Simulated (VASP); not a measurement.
# SiIrO (Pm) in VASP: a series of runs

SiIrO is run at these levels: PBE; tasks: relaxation of cell and atoms.

Program: VASP 6.6.1. These are calculated values, not measurements. Logs are shortened: lines on timing, memory, paths and dates and some standing lists are left out, and cuts for length are marked.

## Step 1: The cell of the first run

The structure is monoclinic, space group Pm (No. 6). Conventional cell: a = 2.718 Å, b = 3.770 Å, c = 3.794 Å, α = 90.00°, β = 98.28°, γ = 90.00°. Si (site symmetry m) has 2 O at 1.72 to 1.74 Å within 2.3 Å. Within 3.0 Å of Ir (site symmetry m) lie 2 Si at 2.30 Å and 2 O at 2.40 Å and 2 Ir at 2.72 Å. Within 2.3 Å of O (site symmetry m) lie 2 Si at 1.72 to 1.74 Å.

## Step 2: Relaxation of cell and atoms, PBE

INCAR reads:

```
SYSTEM = SiIrO
PREC = Accurate
ENCUT = 600
EDIFF = 1E-6
ISMEAR = 0
SIGMA = 0.1
LREAL = .FALSE.
LASPH = .TRUE.
NELM = 80
ALGO = Normal
ISIF = 3
LWAVE = .FALSE.
LCHARG = .FALSE.
GGA = PE
IBRION = 2
NSW = 90
EDIFFG = -0.04
```

KPOINTS reads:

```
Automatic mesh
0
G
  6 4 4
  0 0 0
```

POSCAR reads:

```
SiIrO
1.0
    2.7175151047      0.0000000000      0.0000000000
    0.0000000000      3.7703972835      0.0000000000
   -0.5464257041      0.0000000000      3.7543543477
Si Ir O
1 1 1
Direct
    0.4559489649      0.5000000000      0.3137640149
    0.6401199530      0.0000000000      0.6570226700
    0.9039310821      0.5000000000      0.0292133152
```

Potentials or basis: VASP PAW PBE potentials, release 64 (Si, Ir, O).

Run with:

```
$ cat potpaw_PBE.64/Si/POTCAR potpaw_PBE.64/Ir/POTCAR potpaw_PBE.64/O/POTCAR > POTCAR
$ mpirun -np 1 vasp_std > vasp.out
```

OUTCAR:

```text
SYSTEM = SiIrO
   PREC = Accurate
   ENCUT = 600
   EDIFF = 1E-6
   ISMEAR = 0
   LREAL = .FALSE.
   LASPH = .TRUE.
   NELM = 80
   ISIF = 3
   GGA = PE
   IBRION = 2
   NSW = 90
   EDIFFG = -0.04

 ion  position               nearest neighbor table
   1  0.456  0.500  0.314-   3 1.72   3 1.74   2 2.30   2 2.30   2 3.22   2 3.22
   2  0.640  0.000  0.657-   1 2.30   1 2.30   3 2.40   3 2.40   1 3.22   1 3.22
   3  0.904  0.500  0.029-   1 1.72   1 1.74   2 2.40   2 2.40

  LATTYP: Found a simple monoclinic cell.
 ALAT       =     2.7175151047
 B/A-ratio  =     1.3874429905
 C/A-ratio  =     1.3960954956
 COS(beta)  =    -0.1440270376

  Lattice vectors:

 A1 = (   2.7175151047,   0.0000000000,   0.0000000000)
 A2 = (   0.0000000000,   3.7703972835,   0.0000000000)
 A3 = (  -0.5464257041,   0.0000000000,   3.7543543477)

Analysis of symmetry for initial positions (statically):
=====================================================================
 Subroutine PRICEL returns:
 Original cell was already a primitive cell.

 Routine SETGRP: Setting up the symmetry group for a
 simple monoclinic supercell.

 Subroutine GETGRP returns: Found  2 space group operations
 (whereof  2 operations were pure point group operations)
 out of a pool of  4 trial point group operations.

The static configuration has the point symmetry C_1h.

Analysis of symmetry for dynamics (positions and initial velocities):
=====================================================================
 Subroutine PRICEL returns:
 Original cell was already a primitive cell.

 Routine SETGRP: Setting up the symmetry group for a
 simple monoclinic supercell.

 Subroutine GETGRP returns: Found  2 space group operations
 (whereof  2 operations were pure point group operations)
 out of a pool of  4 trial point group operations.

The dynamic configuration has the point symmetry C_1h.

 Subroutine INISYM returns: Found  2 space group operations
 (whereof  2 operations are pure point group operations),
 and found     1 'primitive' translations

----------------------------------------------------------------------------------------

                                     Primitive cell

  volume of cell :      38.4675

  direct lattice vectors                    reciprocal lattice vectors
     2.717515105  0.000000000  0.000000000     0.367983235  0.000000000  0.053557944
     0.000000000  3.770397283  0.000000000     0.000000000  0.265224040  0.000000000
    -0.546425704  0.000000000  3.754354348     0.000000000  0.000000000  0.266357383

  length of vectors
     2.717515105  3.770397283  3.793910597     0.371860343  0.265224040  0.266357383

  position of ions in fractional coordinates (direct lattice)
     0.455948965  0.500000000  0.313764015
     0.640119953  0.000000000  0.657022670
     0.903931082  0.500000000  0.029213315

  ion indices of the primitive-cell ions
   primitive index   ion index
                 1           1
                 2           2
                 3           3

----------------------------------------------------------------------------------------

 KPOINTS: Automatic mesh

Automatic generation of k-mesh.
 Grid dimensions read from file:
 generate k-points for:    6    4    4

 Generating k-lattice:

  Cartesian coordinates                     Fractional coordinates (reciprocal lattice)
     0.061330539  0.000000000  0.008926324     0.166666667  0.000000000  0.000000000
     0.000000000  0.066306010  0.000000000     0.000000000  0.250000000  0.000000000
     0.000000000  0.000000000  0.066589346     0.000000000  0.000000000  0.250000000

  Length of vectors
     0.061976724  0.066306010  0.066589346

  Shift w.r.t. Gamma in fractional coordinates (k-lattice)
     0.000000000  0.000000000  0.000000000

 Subroutine IBZKPT returns following result:
 ===========================================

 Found     42 irreducible k-points:

 Following reciprocal coordinates:
            Coordinates               Weight
  0.000000  0.000000  0.000000      1.000000
  0.166667  0.000000  0.000000      2.000000
  0.333333  0.000000  0.000000      2.000000
  0.500000  0.000000 -0.000000      1.000000
  0.000000  0.250000  0.000000      2.000000
  0.166667  0.250000  0.000000      4.000000
[... 16 lines left out ...]
 -0.333333  0.250000  0.250000      4.000000
 -0.166667  0.250000  0.250000      4.000000
 [... further k-points ...]
   k-points           NKPTS =     42   k-points in BZ     NKDIM =     42   number of bands    NBANDS=     13
   number of dos      NEDOS =    301   number of ions     NIONS =      3
   total plane-waves  NPLWV =  21600
   dimension x,y,z NGX =    24 NGY =   30 NGZ =   30
   dimension x,y,z NGXF=    48 NGYF=   60 NGZF=   60
   ions per type =               1   1   1
   NGX,Y,Z   is equivalent  to a cutoff of  14.68, 13.23, 13.15 a.u.
   NGXF,Y,Z  is equivalent  to a cutoff of  29.36, 26.46, 26.29 a.u.
 SYSTEM =  SiIrO
   PREC   = accura    normal or accurate (medium, high low for compatibility)
   ISTART =      0    job   : 0-new  1-cont  2-samecut
   ICHARG =      2    charge: 1-file 2-atom 10-const
   ISPIN  =      1    spin polarized calculation?
   LNONCOLLINEAR =      F non collinear calculations
   LSORBIT =      F    spin-orbit coupling
   LASPH  =      T    aspherical Exc in radial PAW
   ENCUT  =  600.0 eV  44.10 Ry    6.64 a.u.   5.43  7.53  7.58*2*pi/ulx,y,z
   NELM   =     80;   NELMIN=  2; NELMDL= -5     # of ELM steps
   EDIFF  = 0.1E-05   stopping-criterion for ELM
   LREAL  =      F    real-space projection
   EDIFFG = -.4E-01   stopping-criterion for IOM
   NSW    =     90    number of steps for IOM
   IBRION =      2    ionic relax: 0-MD 1-quasi-New 2-CG
   NFREE  =      1    steps in history (QN), initial steepest desc. (CG)
   ISIF   =      3    stress and relaxation
   ISYM   =      2    0-nonsym 1-usesym 2-fastsym
   POTIM  = 0.5000    time-step for ionic-motion
   TEBEG  =    0.0;   TEEND  =   0.0 temperature during run
   PSTRESS=    0.0 pullay stress
   NELECT =      19.0000    total number of electrons
   NUPDOWN=      -1.0000    fix difference up-down
   EMIN   =  10.00;   EMAX   =-10.00  energy-range for DOS
   EFERMI =   0.00;   METHOD = LEGACY
   ISMEAR =     0;   SIGMA  =   0.10  broadening in eV -4-tet -1-fermi 0-gaus
   EFERMI_NEDOS =   21; number of points for ismear=-14 and -15
   IALGO  =     38    algorithm
   IMIX   =      4    mixing-type and parameters
     AMIX     =   0.40;   BMIX     =  1.00
     AMIX_MAG =   1.60;   BMIX_MAG =  1.00
  volume/ion in A,a.u.               =      12.82        86.53
  Fermi-wavevector in a.u.,A,eV,Ry     =   1.294080  2.445457 22.784915  1.674644
  Thomas-Fermi vector in A             =   2.425686
   LORBIT       =      0    0 simple, 1 ext, 2 COOP (PROOUT), +10 PAW based schemes
   GGA     = PE    functional components
   LHFCALC =     F    Hartree Fock is set to
   AEXX    =    0.0000 exact exchange contribution
   IVDW    =     0    specifies the selected vdW correction
   LEPSILON=     F    determine dielectric tensor
   LRPA    =     F    only Hartree local field effects (RPA)
 conjugate gradient relaxation of ions
 non-spin polarized calculation
 Gauss-broadening in eV      SIGMA  =   0.10
  energy-cutoff  :      600.00
  volume of cell :       38.47
 maximum number of plane-waves:      1300
 NGX is ok and might be reduce to    24
   NGX = 11   NGY = 15   NGZ = 15

--------------------------------------- Ionic step        1  -------------------------------------------

 number of electron      19.0000002 magnetization

 Free energy of the ion-electron system (eV)
  ---------------------------------------------------
  ext. energy  EPLUGINS =         0.00000000
  ---------------------------------------------------
  free energy    TOTEN  =       -21.53816392 eV

  energy without entropy =      -21.52810471  energy(sigma->0) =      -21.53313431

------------------------ aborting loop because EDIFF is reached ----------------------------------------

  FORCE on cell =-STRESS in cart. coord.  units (eV):
  Direction    XX          YY          ZZ          XY          YZ          ZX
  --------------------------------------------------------------------------------------
  -------------------------------------------------------------------------------------
  Total       -0.2466425     -0.0185576      3.7382000      0.0000000      0.0000000     -0.8988229
  in kB      -10.2726900     -0.7729280    155.6964740      0.0000000      0.0000000    -37.4360823
  external PRESSURE =      48.2169520 kB  Pullay stress =       0.0000000 kB
[... 92 lines left out ...]
  FREE ENERGIE OF THE ION-ELECTRON SYSTEM (eV)
  ---------------------------------------------------
  free  energy   TOTEN  =       -21.7275242096 eV

  energy  without entropy=      -21.7240241764  energy(sigma->0) =      -21.72577419

[... ionic steps 4 to 15 ...]

--------------------------------------- Ionic step       16  -------------------------------------------

 number of electron      18.9999997 magnetization

------------------------ aborting loop because EDIFF is reached ----------------------------------------
[... 69 lines left out ...]
--------------------------------------- Ionic step       18  -------------------------------------------

 number of electron      18.9999997 magnetization

 Free energy of the ion-electron system (eV)
  ---------------------------------------------------
  ext. energy  EPLUGINS =         0.00000000
  ---------------------------------------------------
  free energy    TOTEN  =       -22.08356121 eV

  energy without entropy =      -22.07610853  energy(sigma->0) =      -22.07983487

 E-fermi :   6.6048     XC(G=0): -11.2724

 val. band max:        6.5231721664   @ k =   0.0000   0.5000   0.5000
 cond. band min:       6.6218298984   @ k =  -0.3333   0.5000   0.2500
 fundamental gap:      0.0986577320
 Fermi energy:         6.6048154818

 k-point     1 :       0.0000    0.0000    0.0000
  band No.  band energies     occupation
      1     -14.7091      2.00000
      2      -2.1116      2.00000
      3      -0.0189      2.00000
      4       1.3500      2.00000
      5       1.4745      2.00000
      6       2.0507      2.00000
      7       3.3947      2.00000
      8       3.4032      2.00000
      9       6.7642      0.02423
     10       6.9827      0.00000
     11      10.7112      0.00000
     12      11.6092      0.00000
     13      12.7340      0.00000
[... 354 lines left out ...]
  band No.  band energies     occupation
      1     -14.3953      2.00000
      2      -1.9895      2.00000
      3      -0.0539      2.00000
      4       0.4744      2.00000
      5       1.6312      2.00000
      6       3.0892      2.00000
      7       4.0059      2.00000
      8       4.9926      2.00000
      9       5.5370      2.00000
     10       5.7389      2.00000
     11       9.8245      0.00000
     12      10.8222      0.00000
     13      13.6084      0.00000

 [... further k-points ...]
[... 5 lines left out ...]
  --------------------------------------------------------------------------------------
  -------------------------------------------------------------------------------------
  Total        0.0550116     -0.0929275     -0.0003793      0.0000000      0.0000000     -0.0220273
  in kB        2.1098350     -3.5640062     -0.0145472      0.0000000      0.0000000     -0.8448008
  external PRESSURE =      -0.4895728 kB  Pullay stress =       0.0000000 kB
[... 18 lines left out ...]
  FREE ENERGIE OF THE ION-ELECTRON SYSTEM (eV)
  ---------------------------------------------------
  free  energy   TOTEN  =       -22.0835612079 eV

  energy  without entropy=      -22.0761085334  energy(sigma->0) =      -22.07983487

 reached required accuracy - stopping structural energy minimisation
```

Wall time 4.8 min (1 thread of Intel Xeon Platinum 8375C at 2.90GHz (Ice Lake), shared host); peak memory 0.19 GiB.

What came out:

```
Free energy                            : -22.0836 eV
Relaxed volume                         : 13.93 Å³/atom
Relaxed cell                           : a = 2.652 Å, b = 3.458 Å, c = 4.732 Å, α = 90.00°, β = 105.70°, γ = 90.00°
Space group after relaxing (to 0.05 Å) : Pm (No. 6)
Energy gained by relaxing              : 181.8 meV/atom
Ionic steps                            : 18
Pressure after relaxing                : 0.0 GPa
Largest force after relaxing           : 0.026 eV/Å
```

Forces in eV/Å, atoms in the order of the input:
```
Si  -0.010  0.000  0.006
Ir  -0.010  0.000 -0.023
O    0.020  0.000  0.017
```

Step by step:
```tsv
step	energy change (eV)	largest force (eV/Å)	pressure (GPa)	volume (Å³)
1	0.0000	0.3303	4.82	38.47
2	-0.1718	1.0240	-4.95	40.60
3	-0.1894	1.3343	-8.64	41.58
4	-0.2786	1.2983	-7.24	41.50
5	-0.3901	1.2349	-4.02	41.26
6	-0.3541	1.1534	4.85	40.44
7	-0.4244	1.1541	-0.80	41.00
8	-0.4980	0.6625	1.13	40.82
9	-0.5152	0.6204	2.93	40.68
10	-0.5322	0.1630	0.67	41.25
11	-0.5342	0.1220	-0.47	41.55
12	-0.5375	0.1425	-0.29	41.58
13	-0.5386	0.2975	-0.06	41.60
14	-0.5412	0.2191	0.07	41.61
15	-0.5442	0.1905	0.53	41.62
16	-0.5452	0.0594	0.01	41.75
17	-0.5452	0.0635	-0.05	41.76
18	-0.5454	0.0258	-0.05	41.78
```

Final structure:
```
Si Ir O
1.0
     2.64189    0.00000   -0.23404
     0.00000    3.45776    0.00000
    -0.87348    0.00000    4.65044
Si Ir O
1 1 1
Direct
  0.48242 0.50000 0.30228
  0.64916 0.00000 0.63118
  0.86843 0.50000 0.06654
```

Caveat: the k points lie up to 0.45 Å⁻¹ apart in the final cell; spin-orbit coupling is left out, which moves the levels of the heavy elements; an odd number of electrons without spin polarisation forces a metal; a magnetic or distorted state may lie lower.

## Step 3: Relaxation of cell and atoms, PBE

INCAR reads:

```
SYSTEM = SiIrO
PREC = Accurate
ENCUT = 600
EDIFF = 1E-7
ISMEAR = 0
SIGMA = 0.1
LREAL = .FALSE.
LASPH = .TRUE.
NELM = 120
ALGO = Normal
ISIF = 3
LWAVE = .FALSE.
LCHARG = .FALSE.
GGA = PE
IBRION = 2
NSW = 90
EDIFFG = -0.04
GGA_COMPAT = .FALSE.
NELMIN = 4
```

KPOINTS is that of step 2.

POSCAR is that of step 2.

Potentials or basis: VASP PAW PBE potentials, release 64 (Si, Ir_sv_GW, O).

Run with:

```
$ cat potpaw_PBE.64/Si/POTCAR potpaw_PBE.64/Ir_sv_GW/POTCAR potpaw_PBE.64/O/POTCAR > POTCAR
$ mpirun -np 1 vasp_std > vasp.out
```

Wall time 3.9 min (1 thread of Intel Xeon Platinum 8488C (Sapphire Rapids), shared host); peak memory 0.19 GiB.

Results (log left out):

```
Free energy                            : -22.6119 eV
Relaxed volume                         : 13.81 Å³/atom
Relaxed cell                           : a = 2.650 Å, b = 3.467 Å, c = 4.683 Å, α = 90.00°, β = 105.67°, γ = 90.00°
Space group after relaxing (to 0.05 Å) : Pm (No. 6)
Energy gained by relaxing              : 169.5 meV/atom
Ionic steps                            : 20
Pressure after relaxing                : 0.0 GPa
Largest force after relaxing           : 0.027 eV/Å
```

Forces in eV/Å, atoms in the order of the input:
```
Si  -0.011  0.000  0.002
Ir  -0.009  0.000 -0.021
O    0.020  0.000  0.019
```

Stress tensor (GPa, compression positive):
```
 0.16  0.00  0.01
 0.00 -0.29  0.00
 0.01  0.00 -0.01
```

Step by step:
```csv
step,energy change (eV),largest force (eV/Å),pressure (GPa),volume (Å³)
1,0.0000,0.3290,4.11,38.47
2,-0.1737,0.9925,-4.20,40.27
3,-0.2046,1.4486,-9.03,41.53
4,-0.2819,1.4017,-7.46,41.39
5,-0.3695,1.3178,-4.26,41.07
6,-0.3483,1.1610,4.11,40.21
7,-0.3974,1.2278,-1.11,40.77
8,-0.4611,0.7303,0.80,40.56
9,-0.4823,0.4670,3.04,40.34
10,-0.4950,0.1373,0.75,40.86
11,-0.4967,0.1097,-0.46,41.15
12,-0.4992,0.1094,-0.28,41.17
13,-0.5009,0.2954,0.04,41.19
14,-0.5027,0.2479,0.12,41.20
15,-0.5066,0.1441,0.37,41.24
16,-0.5060,0.3043,0.91,41.30
17,-0.5077,0.1691,0.62,41.27
18,-0.5085,0.0526,0.03,41.41
19,-0.5085,0.0559,-0.05,41.42
20,-0.5086,0.0273,-0.05,41.43
```

Final structure:
```xyz
3
Lattice="2.6403 0.0000 -0.2304 0.0000 3.4675 0.0000 -0.8681 0.0000 4.6014" Properties=species:S:1:pos:R:3 pbc="T T T"
Si    1.0098    1.7337    1.2831
Ir    1.1667    0.0000    2.7625
O     2.2359    1.7337    0.0950
```

Levels at points of the mesh, in eV from the Fermi level:
```
           k point  band 9  band 10  band 11  band 12  band 13  band 14  band 15  band 16  band 17
(0.00, 0.00, 0.00)   -5.16    -4.56    -3.22    -3.20     0.18     0.38     4.22     5.14     6.17
(0.50, 0.00, 0.00)   -4.32    -3.20    -2.69    -2.11    -1.91     0.46     3.29     6.10     6.88
(0.00, 0.50, 0.00)   -4.59    -4.29    -1.40    -0.86    -0.19    -0.15     0.17     3.59     5.67
(0.50, 0.50, 0.00)   -4.07    -3.93    -3.09    -2.41    -0.36     2.31     2.97     4.08     4.90
(0.00, 0.00, 0.50)   -4.73    -3.87    -2.61    -1.85     0.10     0.37     0.56     4.66     5.69
(0.50, 0.00, 0.50)   -4.32    -3.20    -2.73    -2.07    -1.90     0.55     3.28     6.15     6.90
(0.00, 0.50, 0.50)   -4.99    -4.84    -3.33    -0.80    -0.07     0.22     1.01     4.17     5.25
(0.50, 0.50, 0.50)   -4.05    -3.91    -3.05    -2.39    -0.36     2.30     3.00     3.93     4.93
```

Caveat: the k points lie up to 0.45 Å⁻¹ apart in the final cell; spin-orbit coupling is left out, which moves the levels of the heavy elements; an odd number of electrons without spin polarisation forces a metal; a magnetic or distorted state may lie lower.
